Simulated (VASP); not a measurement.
# Ti16PO31 (a cell with a defect) in VASP: single point with PBE

Aim: the single point of Ti16PO31 (a cell with a defect) with PBE.

Program: VASP 6.6.1. These are calculated values, not measurements. Logs are shortened: lines on timing, memory, paths and dates and some standing lists are left out, and cuts for length are marked.

## Step 1: The cell of the first run

The cell holds a defect, 48 atoms: a = 8.573 Å, b = 7.778 Å, c = 8.573 Å, α = 111.91°, β = 111.11°, γ = 109.39°.

## Step 2: Single point, PBE

INCAR

```
ALGO = Normal ; EDIFF = 1E-7
ENCUT = 520 ; GGA = PE
ISIF = 2 ; ISMEAR = -1
LASPH = T ; LCHARG = T
LELF = T ; LREAL = Auto
LVHAR = T ; LWAVE = F
NBANDS = 222 ; NELECT = 384.0
NELM = 100 ; PREC = Accurate
SIGMA = 0.01
```

KPOINTS

```
k-points
0
Gamma
  3 3 3
```

POSCAR

```
Ti16PO31
1.0
   -5.2971993865      4.8490000000      4.6827502206
    3.8808006135     -4.8490000000      4.6827502206
    5.2971993865      4.8490000000     -4.6827502206
Ti O P
16 31 1
Direct
    0.1315000000      0.2635000000      0.1770000000
    0.6315000000      0.7635000000      0.1770000000
    0.6315000000      0.2635000000      0.6770000000
    0.1315000000      0.7635000000      0.6770000000
    0.4135000000      0.4865000000      0.6180000000
    0.9135000000      0.9865000000      0.6180000000
    0.9135000000      0.4865000000      0.1180000000
    0.4135000000      0.9865000000      0.1180000000
    0.8685000000      0.7365000000      0.8230000000
    0.3685000000      0.2365000000      0.8230000000
    0.3685000000      0.7365000000      0.3230000000
    0.8685000000      0.2365000000      0.3230000000
    0.5865000000      0.5135000000      0.3820000000
    0.0865000000      0.0135000000      0.3820000000
    0.0865000000      0.5135000000      0.8820000000
    0.5865000000      0.0135000000      0.8820000000
    0.3145000000      0.1690000000      0.2015000000
    0.8145000000      0.6690000000      0.2015000000
    0.8145000000      0.1690000000      0.7015000000
    0.3145000000      0.6690000000      0.7015000000
    0.5325000000      0.5810000000      0.8955000000
    0.0325000000      0.0810000000      0.8955000000
    0.0325000000      0.5810000000      0.3955000000
    0.5325000000      0.0810000000      0.3955000000
    0.6855000000      0.8310000000      0.7985000000
    0.1855000000      0.3310000000      0.7985000000
    0.1855000000      0.8310000000      0.2985000000
    0.6855000000      0.3310000000      0.2985000000
    0.4675000000      0.4190000000      0.1045000000
    0.9675000000      0.9190000000      0.1045000000
    0.9675000000      0.4190000000      0.6045000000
    0.4675000000      0.9190000000      0.6045000000
    0.0950000000      0.9440000000      0.5760000000
    0.0950000000      0.4440000000      0.0760000000
    0.5950000000      0.9440000000      0.0760000000
    0.1320000000      0.3060000000      0.4010000000
    0.6320000000      0.8060000000      0.4010000000
    0.6320000000      0.3060000000      0.9010000000
    0.1320000000      0.8060000000      0.9010000000
    0.4050000000      0.5560000000      0.4240000000
    0.9050000000      0.0560000000      0.4240000000
    0.9050000000      0.5560000000      0.9240000000
    0.4050000000      0.0560000000      0.9240000000
    0.8680000000      0.6940000000      0.5990000000
    0.3680000000      0.1940000000      0.5990000000
    0.3680000000      0.6940000000      0.0990000000
    0.8680000000      0.1940000000      0.0990000000
    0.5950000000      0.4440000000      0.5760000000
```

Potentials or basis: VASP PAW PBE potentials, release 64 (Ti_sv, O, P).

Started as:

```sh
> cat potpaw_PBE.64/Ti_sv/POTCAR potpaw_PBE.64/O/POTCAR potpaw_PBE.64/P/POTCAR > POTCAR
> mpirun -np 1 vasp_std > vasp.out
```

OUTCAR:

```text
EDIFF = 1E-7
   ENCUT = 520
   GGA = PE
   ISIF = 2
   ISMEAR = -1
   LASPH = T
   LREAL = Auto
   NELECT = 384.0
   NELM = 100
   PREC = Accurate

 ion  position               nearest neighbor table
   1  0.132  0.264  0.177-  36 1.82  47 1.92  17 1.92  22 1.93  34 1.96  40 2.11  30 2.27
   2  0.632  0.764  0.177-  37 1.82  46 1.92  18 1.92  21 1.93  35 1.96  41 2.11  29 2.27
   3  0.632  0.264  0.677-  38 1.82  45 1.92  19 1.92  24 1.93  48 1.96  42 2.11  32 2.27
   4  0.132  0.764  0.677-  39 1.82  44 1.92  20 1.92  23 1.93  33 1.96  43 2.11  31 2.27
   5  0.413  0.486  0.618-  48 1.82  40 1.92  21 1.92  20 1.93  36 1.96  45 2.11  25 2.27
   6  0.913  0.986  0.618-  33 1.82  41 1.92  22 1.92  19 1.93  37 1.96  44 2.11  26 2.27
[... 8 lines left out ...]
  15  0.087  0.514  0.882-  42 1.82  34 1.92  31 1.92  26 1.93  46 1.96  39 2.11  19 2.27
  16  0.587  0.014  0.882-  43 1.82  35 1.92  32 1.92  25 1.93  47 1.96  38 2.11  20 2.27
  17  0.315  0.169  0.202-   1 1.92   8 1.93  13 2.27
[... 15 lines left out ...]
  33  0.095  0.944  0.576-   6 1.82  14 1.92   4 1.96  10 2.11
  34  0.095  0.444  0.076-   7 1.82  15 1.92   1 1.96  11 2.11
  35  0.595  0.944  0.076-   8 1.82  16 1.92   2 1.96  12 2.11
  36  0.132  0.306  0.401-   1 1.82  12 1.92   5 1.96  14 2.11
  37  0.632  0.806  0.401-   2 1.82  11 1.92   6 1.96  13 2.11
  38  0.632  0.306  0.901-   3 1.82  10 1.92   7 1.96  16 2.11
  39  0.132  0.806  0.901-   4 1.82   9 1.92   8 1.96  15 2.11
  40  0.405  0.556  0.424-  13 1.82   5 1.92  11 1.96   1 2.11  48 2.32
  41  0.905  0.056  0.424-  14 1.82   6 1.92  12 1.96   2 2.11
  42  0.905  0.556  0.924-  15 1.82   7 1.92   9 1.96   3 2.11
  43  0.405  0.056  0.924-  16 1.82   8 1.92  10 1.96   4 2.11
  44  0.868  0.694  0.599-   9 1.82   4 1.92  13 1.96   6 2.11  48 2.38
  45  0.368  0.194  0.599-  10 1.82   3 1.92  14 1.96   5 2.11  48 2.38
  46  0.368  0.694  0.099-  11 1.82   2 1.92  15 1.96   8 2.11
  47  0.868  0.194  0.099-  12 1.82   1 1.92  16 1.96   7 2.11
  48  0.595  0.444  0.576-   5 1.82  13 1.92   3 1.96   9 2.11  40 2.32  45 2.38  44 2.38  24 2.41

  LATTYP: Found a base centered monoclinic cell.
 ALAT       =    12.1636775739
 B/A-ratio  =     0.7972917681
 C/A-ratio  =     0.7545415393
 COS(beta)  =    -0.6380965937

  Lattice vectors:

 A1 = (  -3.8808006135,  -4.8490000000,  -4.6827502206)
 A2 = (  -3.8808006135,   4.8490000000,  -4.6827502206)
 A3 = (   9.1780000000,   0.0000000000,   0.0000000000)

Analysis of symmetry for initial positions (statically):
=====================================================================
 Subroutine PRICEL returns:
 Original cell was already a primitive cell.

 Routine SETGRP: Setting up the symmetry group for a
 base centered monoclinic supercell.

 Subroutine GETGRP returns: Found  1 space group operations
[... 205 lines left out ...]
   ISYM   =      2    0-nonsym 1-usesym 2-fastsym
   POTIM  = 0.5000    time-step for ionic-motion
   TEBEG  =    0.0;   TEEND  =   0.0 temperature during run
   PSTRESS=    0.0 pullay stress
   NELECT =     384.0000    total number of electrons
   NUPDOWN=      -1.0000    fix difference up-down
   EMIN   =  10.00;   EMAX   =-10.00  energy-range for DOS
   EFERMI =   0.00;   METHOD = LEGACY
   ISMEAR =    -1;   SIGMA  =   0.01  broadening in eV -4-tet -1-fermi 0-gaus
   EFERMI_NEDOS =   21; number of points for ismear=-14 and -15
   IALGO  =     38    algorithm
   IMIX   =      4    mixing-type and parameters
     AMIX     =   0.40;   BMIX     =  1.00
     AMIX_MAG =   1.60;   BMIX_MAG =  1.00
  volume/ion in A,a.u.               =       8.68        58.60
  Fermi-wavevector in a.u.,A,eV,Ry     =   1.592972  3.010281 34.525600  2.537560
  Thomas-Fermi vector in A             =   2.691274
   LORBIT       =      0    0 simple, 1 ext, 2 COOP (PROOUT), +10 PAW based schemes
   GGA     = PE    functional components
   LHFCALC =     F    Hartree Fock is set to
   AEXX    =    0.0000 exact exchange contribution
   IVDW    =     0    specifies the selected vdW correction
   LEPSILON=     F    determine dielectric tensor
   LRPA    =     F    only Hartree local field effects (RPA)
 non-spin polarized calculation
  energy-cutoff  :      520.00
  volume of cell :      416.80
 maximum number of plane-waves:     11262
   NGX = 31   NGY = 29   NGZ = 31

 number of electron     383.9999932 magnetization

 Free energy of the ion-electron system (eV)
  ---------------------------------------------------
  ext. energy  EPLUGINS =         0.00000000
  ---------------------------------------------------
  free energy    TOTEN  =      -385.24679749 eV

  energy without entropy =     -385.24679749  energy(sigma->0) =     -385.24679749

 E-fermi :   8.6566     XC(G=0): -12.6410

 val. band max:        8.2843852156   @ k =   0.3333   0.0000  -0.0000
 cond. band min:       9.2981786025   @ k =   0.0000   0.0000   0.0000
 fundamental gap:      1.0137933869
 Fermi energy:         8.6566000804

 k-point     1 :       0.0000    0.0000    0.0000
  band No.  band energies     occupation
      1     -49.3256      2.00000
      2     -49.3030      2.00000
      3     -49.2915      2.00000
      4     -49.2790      2.00000
      5     -49.2738      2.00000
      6     -49.2691      2.00000
[... 2887 lines left out ...]
    203      10.2761      0.00000
    204      10.3105      0.00000
 [bands above 204 left out]

------------------------ aborting loop because EDIFF is reached ----------------------------------------

  FORCE on cell =-STRESS in cart. coord.  units (eV):
  Direction    XX          YY          ZZ          XY          YZ          ZX
  --------------------------------------------------------------------------------------
  -------------------------------------------------------------------------------------
  Total      111.3957087    141.9373611    145.0941212     -4.0927180     -7.7166360    -33.1349379
  in kB      428.2011379    545.6021623    557.7366359    -15.7322623    -29.6624742   -127.3695216
  external PRESSURE =     510.5133120 kB  Pullay stress =       0.0000000 kB

 VOLUME and BASIS-vectors are now :
 -----------------------------------------------------------------------------
  energy-cutoff  :      520.00
  volume of cell :      416.80
      direct lattice vectors                 reciprocal lattice vectors
    -5.297199386  4.849000000  4.682750221     0.000000000  0.103114044  0.106774860
     3.880800613 -4.849000000  4.682750221     0.108956200  0.000000000  0.123252936
     5.297199386  4.849000000 -4.682750221     0.108956200  0.103114044  0.016478076

 POSITION                                       TOTAL-FORCE (eV/Angst)
 -----------------------------------------------------------------------------------
      1.26361      0.21821      1.02084        -5.752663      0.501466      0.651359
      0.55541      0.21821      5.70359        -6.249247      0.605636      0.617616
      1.26361      5.06721      1.02084        -6.114182      6.900685     -3.536950
      5.85261      0.21821      1.02084        -5.858598      0.970475      0.744497
      2.97129      2.64271      1.32054        13.704198     -4.236355     -6.174936
      2.26309      2.64271      6.00329         6.166732      0.575353     -0.946681
[... 40 lines left out ...]
     -3.32067      3.74828      4.50949        -0.358413     -3.354460      1.255820
      1.62243      3.52522      2.16811        -8.958144      7.104504      2.409327
 -----------------------------------------------------------------------------------
    total drift:                                0.004789      0.004188      0.001160

  FREE ENERGIE OF THE ION-ELECTRON SYSTEM (eV)
  ---------------------------------------------------
  free  energy   TOTEN  =      -385.2467974860 eV

  energy  without entropy=     -385.2467974860  energy(sigma->0) =     -385.24679749
```

OSZICAR:

```text
N       E                     dE             d eps       ncg     rms          rms(c)
DAV:   1     0.696653873533E+04    0.69665E+04   -0.18350E+05  6256   0.216E+03
DAV:   2     0.119319076026E+04   -0.57733E+04   -0.55743E+04  6216   0.700E+02
DAV:   3    -0.331926227356E+03   -0.15251E+04   -0.14592E+04  7680   0.298E+02
[... 15 lines left out ...]
DAV:  19    -0.385246795777E+03   -0.22316E-05   -0.25878E-05  8768   0.173E-02    0.968E-03
DAV:  20    -0.385246797257E+03   -0.14794E-05   -0.57408E-06  8888   0.900E-03    0.771E-03
DAV:  21    -0.385246797212E+03    0.44478E-07   -0.19103E-06  8208   0.538E-03    0.432E-03
DAV:  22    -0.385246797229E+03   -0.16698E-07   -0.12421E-06  6968   0.324E-03    0.140E-03
DAV:  23    -0.385246797403E+03   -0.17437E-06   -0.23891E-07  4536   0.179E-03    0.476E-04
DAV:  24    -0.385246797486E+03   -0.82524E-07   -0.73251E-08  3760   0.979E-04
   1 F= -.38524680E+03 E0= -.38524680E+03  d E =0.000000E+00
```

stdout:

```text
POSCAR found type information on POSCAR TiO P
 POSCAR found :  3 types and      48 ions
 scaLAPACK will be used
 LDA part: xc-table for (Slater+PW92), standard interpolation
 POSCAR, INCAR and KPOINTS ok, starting setup
 FFT: planning ... GRIDC
 FFT: planning ... GRID_SOFT
 FFT: planning ... GRID
 WAVECAR not read
 entering main loop
 the old and the new charge density differ
 old charge density:   383.00000 new  383.99999
    0.100E+02
```

Run time: 40 min. Hardware: 1 thread of Intel Xeon 6975P-C (Granite Rapids), shared host; peak memory 1.1 GiB.

Results:

```
Free energy   : -385.2468 eV
Largest force : 15.617 eV/Å
```

Forces in eV/Å, atoms in the order of the input:
```
Ti  -5.753  0.501  0.651
Ti  -6.249  0.606  0.618
Ti  -6.114  6.901 -3.537
Ti  -5.859  0.970  0.744
Ti  13.704 -4.236 -6.175
Ti   6.167  0.575 -0.947
Ti   5.703  0.240 -0.738
Ti   5.566  0.455 -0.821
Ti   7.305  1.416  1.533
Ti   5.980 -0.483 -0.557
Ti   5.934 -0.329 -0.975
Ti   5.852 -0.499 -0.632
Ti  -7.935 -6.396  6.859
Ti  -5.830 -0.831  0.880
Ti  -5.755 -0.922  0.590
Ti  -6.234 -0.883  0.779
O    1.478  0.137  1.031
O    1.796  0.116  1.172
O    1.139  0.596  1.420
O    2.875 -0.644  1.277
O   -0.899  0.409 -1.460
O   -1.597  0.042 -0.905
O   -1.834 -0.041 -1.165
O   -1.957 -0.298 -0.910
O   -0.784 -0.375 -0.866
O   -1.754 -0.082 -1.153
O   -1.801  0.015 -1.107
O   -1.997  0.157 -1.257
O    1.127 -0.728  1.135
O    2.325  0.284  1.063
O    1.545 -0.070  1.135
O    1.555 -0.017  0.837
O   -0.445  3.382  1.258
O   -0.372  3.436  1.215
O   -0.269  3.403  1.196
O    0.167  2.909 -1.483
O    0.584  3.141 -0.955
O    0.888  3.683 -1.475
O    0.172  3.694 -0.976
O    0.747 -4.604 -1.104
O    0.375 -3.383 -1.180
O    0.555 -2.264 -1.192
O    0.465 -3.351 -1.252
O   -0.667 -3.517  2.298
O   -0.254 -3.455  0.245
O   -0.328 -3.408  1.222
O   -0.358 -3.354  1.256
P   -8.958  7.105  2.409
```

Levels at points of the mesh, in eV from the Fermi level:
```
           k point  band 188  band 189  band 190  band 191  band 192  band 193  band 194  band 195  band 196  band 197
(0.00, 0.00, 0.00)     -0.83     -0.73     -0.70     -0.52     -0.41      0.64      1.06      1.09      1.13      1.18
```

Caveat: the cell carries a net charge on a neutralising background, which shifts energy and pressure; the cell is charged against a uniform background, so pressure and absolute levels hang on convention.
